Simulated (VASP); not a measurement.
Set up this calculation in VASP 6.6.1, as the native input.

```
Task                   : relaxation of shape and atoms at fixed volume
Functional             : PBE
Potentials or basis    : VASP PAW PBE potentials, release 64 (La)
Cutoff                 : 600 eV
k mesh                 : 9 × 9 × 3
Occupations            : fermi-dirac, width 0.08 eV
Spin                   : no spin polarisation
Dipole correction      : no
Further INCAR settings : ALGO = Normal; EDIFF = 1e-07; IBRION = 2; EDIFFG = -0.005; NSW = 50; ISIF = 4
```

The structure of La lies in POSCAR:

```
La
1.0
    2.8887337781      0.0000000000      0.0000000000
   -1.4443668890      2.5017168366      0.0000000000
    0.0000000000      0.0000000000      9.2711652516
La
4
Direct
    0.0000000000      0.0000000000      0.0000000000
    0.0000000000      0.0000000000      0.5000000000
    0.3333333333      0.6666666667      0.2500000000
    0.6666666667      0.3333333333      0.7500000000
```

One way to write it, as run:

INCAR

```
SYSTEM = La
PREC = Accurate
ENCUT = 600
EDIFF = 1E-7
ISMEAR = -1
SIGMA = 0.08
LREAL = .FALSE.
LASPH = .TRUE.
NELM = 60
ALGO = Normal
ISIF = 4
LWAVE = .FALSE.
LCHARG = .FALSE.
GGA = PE
IBRION = 2
NSW = 50
EDIFFG = -0.005
```

KPOINTS

```
regular mesh
0
G
  9 9 3
  0 0 0
```

Potentials or basis: VASP PAW PBE potentials, release 64 (La).

Launch:

```sh
$ cat potpaw_PBE.64/La/POTCAR > POTCAR
$ mpirun -np 1 vasp_std > vasp.out
```

It gave:

| Property | Result |
| --- | --- |
| Energy gained by relaxing | 1.6 meV/atom |
| Ionic steps | 3 |
| Pressure after relaxing | 89.2 GPa |
| Band gap on the k mesh | zero (bands 22 and 23 overlap by 2.33 eV) |

Caveat: spin-orbit coupling is left out, which moves the levels of the heavy elements.

Wall time 99 s on 1 thread of Intel(R) Xeon(R) 6975P-C (Granite Rapids) (shared host), peak memory 0.23 GiB.
